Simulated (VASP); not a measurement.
## Li3In: relaxation of the atoms with PBEsol

System: Li3In, a slab with vacuum.

```
Li In
1.0
     4.65767    0.00000    0.00000
     2.32883    4.03366    0.00000
     0.00000    0.00000   26.45817
Li In
9 3
Direct
  0.00000 0.00000 0.41017
  0.66667 0.66667 0.33830
  0.33333 0.33333 0.37423
  0.66667 0.66667 0.55390
  0.33333 0.33333 0.48203
  0.00000 0.00000 0.51797
  0.33333 0.33333 0.69764
  0.00000 0.00000 0.62577
  0.66667 0.66667 0.66170
  0.00000 0.00000 0.30236
  0.66667 0.66667 0.44610
  0.33333 0.33333 0.58983
```

```yaml
Program: VASP 6.6.1
Task: relaxation of the atoms
Functional: PBEsol
Potentials_or_basis: VASP PAW PBE potentials, release 64 (Li_sv, In_d)
Cutoff: 650 eV
k_mesh: 4 × 4 × 1
Occupations: fermi-dirac, width 0.1 eV
Spin: no spin polarisation
Dipole_correction: yes
Further_INCAR_settings: ALGO = Normal; EDIFF = 1e-07; NELMDL = -8; IBRION = 2; EDIFFG = -0.03; NSW = 50
```

```json
{"Energy gained by relaxing": "64.6 meV/atom", "Ionic steps": "32", "Largest force after relaxing": "0.021 eV/Å", "Band gap on the k mesh": "zero (bands 33 and 34 overlap by 1.61 eV)"}
```

Forces on the atoms (eV/Å):
```
Li   0.000  0.000  0.021
Li   0.000  0.000 -0.008
Li   0.000  0.000 -0.021
Li   0.000  0.000  0.000
Li   0.000  0.000 -0.006
Li   0.000  0.000 -0.002
Li   0.000  0.000 -0.008
Li   0.000  0.000  0.001
Li   0.000  0.000  0.014
In   0.000  0.000  0.009
In   0.000  0.000 -0.011
In   0.000  0.000  0.011
```

Step by step:
| step | energy change (eV) | largest force (eV/Å) | pressure (GPa) |
| --- | --- | --- | --- |
| 1 | 0.0000 | 0.4624 | -0.26 |
| 2 | -0.0221 | 0.4391 | -0.25 |
| 3 | -0.0779 | 0.3579 | -0.22 |
| 4 | -0.1373 | 0.1834 | -0.14 |
| 5 | -0.1403 | 0.2770 | -0.11 |
| 6 | -0.1659 | 0.1973 | -0.11 |
| 7 | -0.1913 | 0.1313 | -0.09 |
| 8 | -0.1916 | 0.1510 | -0.09 |
| 9 | -0.2057 | 0.1351 | -0.06 |
| 10 | -0.2258 | 0.2031 | 0.03 |
| 11 | -0.2376 | 0.1507 | 0.06 |
| 12 | -0.2635 | 0.1423 | 0.16 |
| 13 | -0.2795 | 0.4039 | 0.38 |
| 14 | -0.2842 | 0.4171 | 0.40 |
| 15 | -0.2990 | 0.4568 | 0.44 |
| 16 | -0.3300 | 0.5275 | 0.52 |
| 17 | -0.3698 | 0.5987 | 0.67 |
| 18 | -0.4078 | 0.5358 | 0.67 |
| 19 | -0.4405 | 0.5011 | 0.67 |
| 20 | -0.4892 | 0.4520 | 0.60 |
| 21 | -0.5814 | 0.3135 | 0.43 |
| 22 | -0.5447 | 0.7683 | 0.23 |
| 23 | -0.6012 | 0.3566 | 0.34 |
| 24 | -0.6376 | 0.3239 | 0.30 |
| 25 | -0.7090 | 0.2182 | 0.20 |
| 26 | -0.6995 | 0.5091 | 0.07 |
| 27 | -0.7282 | 0.2858 | 0.13 |
| 28 | -0.7554 | 0.1042 | 0.03 |
| 29 | -0.7612 | 0.1271 | -0.04 |
| 30 | -0.7712 | 0.0554 | -0.07 |
| 31 | -0.7728 | 0.0469 | -0.09 |
| 32 | -0.7746 | 0.0210 | -0.10 |

Final structure:
```yaml
crystal:
  lattice:
    - [4.65767, 0.00000, 0.00000]
    - [2.32883, 4.03366, 0.00000]
    - [0.00000, 0.00000, 26.45817]
  atoms:
    - { symbol: Li, position: [0.00000, 0.00000, 0.44865] }
    - { symbol: Li, position: [0.66667, 0.66667, 0.30463] }
    - { symbol: Li, position: [0.33333, 0.33333, 0.37029] }
    - { symbol: Li, position: [0.66667, 0.66667, 0.52404] }
    - { symbol: Li, position: [0.33333, 0.33333, 0.47717] }
    - { symbol: Li, position: [0.00000, 0.00000, 0.55249] }
    - { symbol: Li, position: [0.33333, 0.33333, 0.69799] }
    - { symbol: Li, position: [0.00000, 0.00000, 0.64816] }
    - { symbol: Li, position: [0.66667, 0.66667, 0.62721] }
    - { symbol: In, position: [0.00000, 0.00000, 0.34565] }
    - { symbol: In, position: [0.66667, 0.66667, 0.41463] }
    - { symbol: In, position: [0.33333, 0.33333, 0.58910] }
```

Levels at points of the mesh, in eV from the Fermi level:
```tsv
k point	band 31	band 32	band 33	band 34	band 35	band 36
(0.00, 0.00, 0.00)	0.92	0.92	1.38	1.41	1.41	1.98
(0.50, 0.00, 0.00)	-1.15	-1.06	-0.41	-0.22	0.54	1.07
```

Wall time 2.4 h on 1 thread of Intel Xeon 8259CL (shared host), peak memory 0.85 GiB.

Caveat: the k points lie up to 0.39 Å⁻¹ apart, too coarse for converged energies and pressures of a metal; the PAW data sets were made with another functional, which shifts forces and pressure a little; spin-orbit coupling is left out, which moves the levels of the heavy elements.
